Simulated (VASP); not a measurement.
# Na in VASP: further runs

Na is run at these levels: PBE, PBE+D4; tasks: single point.

Program: VASP 6.6.1. These are calculated values, not measurements. Logs are shortened: lines on timing, memory, paths and dates and some standing lists are left out, and cuts for length are marked.

## Step 1: The cell of the first run

The cell holds a molecule in a box, 1 atom: a = 10.500 Å, b = 11.000 Å, c = 11.500 Å, α = 90.00°, β = 90.00°, γ = 90.00°.

## Step 2: Single point, PBE, collinear spin

Input file INCAR:

```
PREC = Accurate
ENCUT = 400
EDIFF = 1E-6
ISMEAR = 0
SIGMA = 0.005
LREAL = False
LASPH = True
NELM = 200
ALGO = Normal
ISIF = 2
LWAVE = False
LCHARG = False
ISPIN = 2
MAGMOM = 0.5
LORBIT = 11
GGA = PE
NBANDS = 14
GGA_COMPAT = False
NELMDL = -8
```

Input file KPOINTS:

```
Automatic mesh
0
Gamma
  1 1 1
```

Input file POSCAR:

```
Na
1.0
   10.5000000000      0.0000000000      0.0000000000
    0.0000000000     11.0000000000      0.0000000000
    0.0000000000      0.0000000000     11.5000000000
Na
1
Direct
    0.5000000000      0.5045454500      0.5000000000
```

Potentials or basis: VASP PAW PBE potentials, release 64 (Na_pv).

Launch:

```console
$ cat potpaw_PBE.64/Na_pv/POTCAR > POTCAR
$ mpirun -np 1 vasp_gam > vasp.out
```

OUTCAR:

```text
PREC = Accurate
   ENCUT = 400
   EDIFF = 1E-6
   ISMEAR = 0
   LREAL = False
   LASPH = True
   NELM = 200
   ISIF = 2
   ISPIN = 2
   LORBIT = 11
   GGA = PE
   NELMDL = -8

 ion  position               nearest neighbor table
   1  0.500  0.505  0.500-

  LATTYP: Found a simple orthorhombic cell.
 ALAT       =    10.5000000000
 B/A-ratio  =     1.0476190476
 C/A-ratio  =     1.0952380952

  Lattice vectors:

 A1 = (  10.5000000000,   0.0000000000,   0.0000000000)
 A2 = (   0.0000000000,  11.0000000000,   0.0000000000)
 A3 = (   0.0000000000,   0.0000000000,  11.5000000000)

Analysis of symmetry for initial positions (statically):
=====================================================================
 Subroutine PRICEL returns:
 Original cell was already a primitive cell.

 Routine SETGRP: Setting up the symmetry group for a
 simple orthorhombic supercell.

 Subroutine GETGRP returns: Found  8 space group operations
 (whereof  4 operations were pure point group operations)
 out of a pool of  8 trial point group operations.

The static configuration has the point symmetry C_2v.
 The point group associated with its full space group is D_2h.

Analysis of symmetry for dynamics (positions and initial velocities):
=====================================================================
 Subroutine PRICEL returns:
 Original cell was already a primitive cell.

 Routine SETGRP: Setting up the symmetry group for a
 simple orthorhombic supercell.

 Subroutine GETGRP returns: Found  8 space group operations
 (whereof  4 operations were pure point group operations)
 out of a pool of  8 trial point group operations.

The dynamic configuration has the point symmetry C_2v.
 The point group associated with its full space group is D_2h.

Analysis of structural, dynamic, and magnetic symmetry:
=====================================================================
 Subroutine PRICEL returns:
 Original cell was already a primitive cell.

 Routine SETGRP: Setting up the symmetry group for a
 simple orthorhombic supercell.

 Subroutine GETGRP returns: Found  8 space group operations
 (whereof  4 operations were pure point group operations)
 out of a pool of  8 trial point group operations.

The overall configuration has the point symmetry C_2v.
 The point group associated with its full space group is D_2h.

 Subroutine INISYM returns: Found  8 space group operations
 (whereof  4 operations are pure point group operations),
 and found     1 'primitive' translations

----------------------------------------------------------------------------------------

                                     Primitive cell

  volume of cell :    1328.2500

  direct lattice vectors                    reciprocal lattice vectors
    10.500000000  0.000000000  0.000000000     0.095238095  0.000000000  0.000000000
     0.000000000 11.000000000  0.000000000     0.000000000  0.090909091  0.000000000
     0.000000000  0.000000000 11.500000000     0.000000000  0.000000000  0.086956522

  length of vectors
    10.500000000 11.000000000 11.500000000     0.095238095  0.090909091  0.086956522

  position of ions in fractional coordinates (direct lattice)
     0.500000000  0.504545450  0.500000000

  ion indices of the primitive-cell ions
   primitive index   ion index
                 1           1

----------------------------------------------------------------------------------------

 KPOINTS: Automatic mesh

Automatic generation of k-mesh.
 Grid dimensions read from file:
 generate k-points for:    1    1    1

 Generating k-lattice:

  Cartesian coordinates                     Fractional coordinates (reciprocal lattice)
     0.095238095  0.000000000  0.000000000     1.000000000  0.000000000  0.000000000
     0.000000000  0.090909091  0.000000000     0.000000000  1.000000000  0.000000000
     0.000000000  0.000000000  0.086956522     0.000000000  0.000000000  1.000000000

  Length of vectors
     0.095238095  0.090909091  0.086956522

  Shift w.r.t. Gamma in fractional coordinates (k-lattice)
     0.000000000  0.000000000  0.000000000

 Subroutine IBZKPT returns following result:
 ===========================================

 Found      1 irreducible k-points:

 Following reciprocal coordinates:
            Coordinates               Weight
  0.000000  0.000000  0.000000      1.000000
   k-points           NKPTS =      1   k-points in BZ     NKDIM =      1   number of bands    NBANDS=     14
   number of dos      NEDOS =    301   number of ions     NIONS =      1
   total plane-waves  NPLWV = 403200
   dimension x,y,z NGX =    70 NGY =   72 NGZ =   80
   dimension x,y,z NGXF=   140 NGYF=  144 NGZF=  160
   ions per type =               1
   NGX,Y,Z   is equivalent  to a cutoff of  11.08, 10.88, 11.56 a.u.
   NGXF,Y,Z  is equivalent  to a cutoff of  22.17, 21.76, 23.13 a.u.
 SYSTEM =  unknown system
   PREC   = accura    normal or accurate (medium, high low for compatibility)
   ISTART =      0    job   : 0-new  1-cont  2-samecut
   ICHARG =      2    charge: 1-file 2-atom 10-const
   ISPIN  =      2    spin polarized calculation?
   LNONCOLLINEAR =      F non collinear calculations
   LSORBIT =      F    spin-orbit coupling
   LASPH  =      T    aspherical Exc in radial PAW
   ENCUT  =  400.0 eV  29.40 Ry    5.42 a.u.  17.12 17.94 18.75*2*pi/ulx,y,z
   NELM   =    200;   NELMIN=  2; NELMDL= -8     # of ELM steps
   EDIFF  = 0.1E-05   stopping-criterion for ELM
   LREAL  =      F    real-space projection
   EDIFFG = 0.1E-04   stopping-criterion for IOM
   NSW    =      0    number of steps for IOM
   IBRION =     -1    ionic relax: 0-MD 1-quasi-New 2-CG
   NFREE  =      0    steps in history (QN), initial steepest desc. (CG)
   ISIF   =      2    stress and relaxation
   ISYM   =      2    0-nonsym 1-usesym 2-fastsym
   POTIM  = 0.5000    time-step for ionic-motion
   TEBEG  =    0.0;   TEEND  =   0.0 temperature during run
   PSTRESS=    0.0 pullay stress
   NELECT =       7.0000    total number of electrons
   NUPDOWN=      -1.0000    fix difference up-down
   EMIN   =  10.00;   EMAX   =-10.00  energy-range for DOS
   EFERMI =   0.00;   METHOD = LEGACY
   ISMEAR =     0;   SIGMA  =   0.01  broadening in eV -4-tet -1-fermi 0-gaus
   EFERMI_NEDOS =   21; number of points for ismear=-14 and -15
   IALGO  =     38    algorithm
   IMIX   =      4    mixing-type and parameters
     AMIX     =   0.40;   BMIX     =  1.00
     AMIX_MAG =   1.60;   BMIX_MAG =  1.00
  volume/ion in A,a.u.               =    1328.25      8963.47
  Fermi-wavevector in a.u.,A,eV,Ry     =   0.284892  0.538369  1.104299  0.081164
  Thomas-Fermi vector in A             =   1.138136
   LORBIT       =     11    0 simple, 1 ext, 2 COOP (PROOUT), +10 PAW based schemes
   GGA     = PE    functional components
   LHFCALC =     F    Hartree Fock is set to
   AEXX    =    0.0000 exact exchange contribution
   IVDW    =     0    specifies the selected vdW correction
   LEPSILON=     F    determine dielectric tensor
   LRPA    =     F    only Hartree local field effects (RPA)
 spin polarized calculation
 Gauss-broadening in eV      SIGMA  =   0.01
  energy-cutoff  :      400.00
  volume of cell :     1328.25
 maximum number of plane-waves:     12033
 NGX is ok and might be reduce to    70

 number of electron       6.9999993 magnetization       1.0000009

 Free energy of the ion-electron system (eV)
  ---------------------------------------------------
  ext. energy  EPLUGINS =         0.00000000
  ---------------------------------------------------
  free energy    TOTEN  =        -0.24136149 eV

  energy without entropy =       -0.24136149  energy(sigma->0) =       -0.24136149

 E-fermi :  -2.8974     XC(G=0):  -0.6285

 val. band max:       -2.9506742211   @ k =   0.0000   0.0000   0.0000
 cond. band min:      -1.3221954750   @ k =   0.0000   0.0000   0.0000
 fundamental gap:      1.6284787461
 Fermi energy:        -2.8973953879

 spin component 1

 k-point     1 :       0.0000    0.0000    0.0000
  band No.  band energies     occupation
      1     -28.5129      1.00000
      2     -28.5128      1.00000
      3     -28.5126      1.00000
      4      -2.9507      1.00000
      5      -0.7792      0.00000
      6      -0.7514      0.00000
      7      -0.7161      0.00000
      8      -0.3851      0.00000
      9       0.2816      0.00000
     10       0.3434      0.00000
     11       0.9952      0.00000
     12       1.0735      0.00000
     13       1.0895      0.00000
     14       1.1652      0.00000
 Fermi energy:        -2.8973953879

 spin component 2

 k-point     1 :       0.0000    0.0000    0.0000
  band No.  band energies     occupation
      1     -28.4284      1.00000
      2     -28.4283      1.00000
      3     -28.4282      1.00000
      4      -1.3222      0.00000
      5       0.4070      0.00000
      6       0.9777      0.00000
      7       1.0696      0.00000
      8       1.1328      0.00000
      9       1.3659      0.00000
     10       1.5101      0.00000
     11       1.9524      0.00000
     12       1.9818      0.00000
     13       2.0355      0.00000
     14       2.0454      0.00000

------------------------ aborting loop because EDIFF is reached ----------------------------------------

  FORCE on cell =-STRESS in cart. coord.  units (eV):
  Direction    XX          YY          ZZ          XY          YZ          ZX
  --------------------------------------------------------------------------------------
  -------------------------------------------------------------------------------------
  Total       -0.1022097     -0.0837089     -0.0721722      0.0000000      0.0000000      0.0000000
  in kB       -0.1232885     -0.1009724     -0.0870564      0.0000000      0.0000000      0.0000000
  external PRESSURE =      -0.1037724 kB  Pullay stress =       0.0000000 kB

 VOLUME and BASIS-vectors are now :
 -----------------------------------------------------------------------------
  energy-cutoff  :      400.00
  volume of cell :     1328.25
      direct lattice vectors                 reciprocal lattice vectors
    10.500000000  0.000000000  0.000000000     0.095238095  0.000000000  0.000000000
     0.000000000 11.000000000  0.000000000     0.000000000  0.090909091  0.000000000
     0.000000000  0.000000000 11.500000000     0.000000000  0.000000000  0.086956522

 POSITION                                       TOTAL-FORCE (eV/Angst)
 -----------------------------------------------------------------------------------
      5.25000      5.55000      5.75000         0.000000      0.000000      0.000000
 -----------------------------------------------------------------------------------
    total drift:                                0.000000     -0.000047      0.000003

  FREE ENERGIE OF THE ION-ELECTRON SYSTEM (eV)
  ---------------------------------------------------
  free  energy   TOTEN  =        -0.2413614901 eV

  energy  without entropy=       -0.2413614901  energy(sigma->0) =       -0.24136149

 total charge

# of ion       s       p       d       tot
------------------------------------------
    1        0.112   5.940   0.000   6.052

 magnetization (x)

# of ion       s       p       d       tot
------------------------------------------
    1        0.112  -0.001   0.000   0.112
```

Run time: 3 min. Hardware: 1 thread of Intel Xeon (Emerald Rapids), shared host; peak memory 1.1 GiB.

What came out:

```
Free energy                                           : -0.2414 eV
Gap between the frontier levels                       : 1.63 eV
Net moment                                            : 1.00 μB per cell
Site moments                                          : Na +0.11 μB
Valence electrons inside the program's atomic spheres : Na 6.05
```

## Step 3: Single point, PBE+D4, collinear spin

Input file INCAR:

```
SYSTEM = Na
ALGO = Normal ; EDIFF = 1E-6
ENCUT = 400 ; GGA = PE
GGA_COMPAT = .False. ; ISIF = 2
ISMEAR = 0 ; ISPIN = 2
IVDW = 13 ; LASPH = .True.
LCHARG = .False. ; LORBIT = 11
LREAL = .False. ; LWAVE = .False.
MAGMOM = 0.5 ; NBANDS = 14
NELM = 200 ; NELMDL = -8
PREC = Accurate ; SIGMA = 0.005
```

Input file KPOINTS:

```
k-points
0
Gamma
  1 1 1
  0 0 0
```

POSCAR is that of step 2.

Potentials or basis: VASP PAW PBE potentials, release 64 (Na_pv).

Launch:

```console
$ cat potpaw_PBE.64/Na_pv/POTCAR > POTCAR
$ mpirun -np 1 vasp_gam > vasp.out
```

OUTCAR:

```text
SYSTEM = Na
   EDIFF = 1E-6
   ENCUT = 400
   GGA = PE
   ISIF = 2
   ISMEAR = 0
   ISPIN = 2
   IVDW = 13
   LASPH = .True.
   LORBIT = 11
   LREAL = .False.
   NELM = 200
   NELMDL = -8
   PREC = Accurate

 ion  position               nearest neighbor table
   1  0.500  0.505  0.500-

  LATTYP: Found a simple orthorhombic cell.
 ALAT       =    10.5000000000
 B/A-ratio  =     1.0476190476
 C/A-ratio  =     1.0952380952

  Lattice vectors:

 A1 = (  10.5000000000,   0.0000000000,   0.0000000000)
 A2 = (   0.0000000000,  11.0000000000,   0.0000000000)
 A3 = (   0.0000000000,   0.0000000000,  11.5000000000)

Analysis of symmetry for initial positions (statically):
=====================================================================
 Subroutine PRICEL returns:
 Original cell was already a primitive cell.

 Routine SETGRP: Setting up the symmetry group for a
 simple orthorhombic supercell.

 Subroutine GETGRP returns: Found  8 space group operations
 (whereof  4 operations were pure point group operations)
 out of a pool of  8 trial point group operations.

[... 180 lines left out ...]

 spin component 2

 k-point     1 :       0.0000    0.0000    0.0000
  band No.  band energies     occupation
      1     -28.4284      1.00000
      2     -28.4283      1.00000
      3     -28.4282      1.00000
      4      -1.3222      0.00000
      5       0.4070      0.00000
      6       0.9777      0.00000
      7       1.0696      0.00000
      8       1.1328      0.00000
      9       1.3659      0.00000
     10       1.5101      0.00000
     11       1.9524      0.00000
     12       1.9818      0.00000
     13       2.0355      0.00000
     14       2.0454      0.00000

------------------------ aborting loop because EDIFF is reached ----------------------------------------

  DFT-D4 for vdW energy calculation

  Edisp (eV):   -0.00299

  FORCE on cell =-STRESS in cart. coord.  units (eV):
  Direction    XX          YY          ZZ          XY          YZ          ZX
  --------------------------------------------------------------------------------------
  -------------------------------------------------------------------------------------
  Total      -0.11006    -0.08988    -0.07713     0.00000     0.00000     0.00000
  in kB      -0.13276    -0.10841    -0.09303     0.00000     0.00000     0.00000
  external pressure =       -0.11 kB  Pullay stress =        0.00 kB

 VOLUME and BASIS-vectors are now :
 -----------------------------------------------------------------------------
  energy-cutoff  :      400.00
  volume of cell :     1328.25
      direct lattice vectors                 reciprocal lattice vectors
    10.500000000  0.000000000  0.000000000     0.095238095  0.000000000  0.000000000
     0.000000000 11.000000000  0.000000000     0.000000000  0.090909091  0.000000000
     0.000000000  0.000000000 11.500000000     0.000000000  0.000000000  0.086956522

 POSITION                                       TOTAL-FORCE (eV/Angst)
 -----------------------------------------------------------------------------------
      5.25000      5.55000      5.75000         0.000000      0.000000      0.000000
 -----------------------------------------------------------------------------------
    total drift:                                0.000000     -0.000047      0.000003

  FREE ENERGIE OF THE ION-ELECTRON SYSTEM (eV)
  ---------------------------------------------------
  free  energy   TOTEN  =        -0.2443475910 eV

  energy  without entropy=       -0.2443475910  energy(sigma->0) =       -0.24434759

 total charge

# of ion       s       p       d       tot
------------------------------------------
    1        0.112   5.940   0.000   6.052

 magnetization (x)

# of ion       s       p       d       tot
------------------------------------------
    1        0.112  -0.001   0.000   0.112
```

Run time: 2.6 min. Hardware: 1 thread of Intel Xeon 8481C, shared host; peak memory 1.1 GiB.

What came out:

```
Free energy                                           : -0.2443 eV
Gap between the frontier levels                       : 1.63 eV
Net moment                                            : 1.00 μB per cell
Site moments                                          : Na +0.11 μB
Valence electrons inside the program's atomic spheres : Na 6.05
Dispersion energy per atom                            : -0.003 eV
```
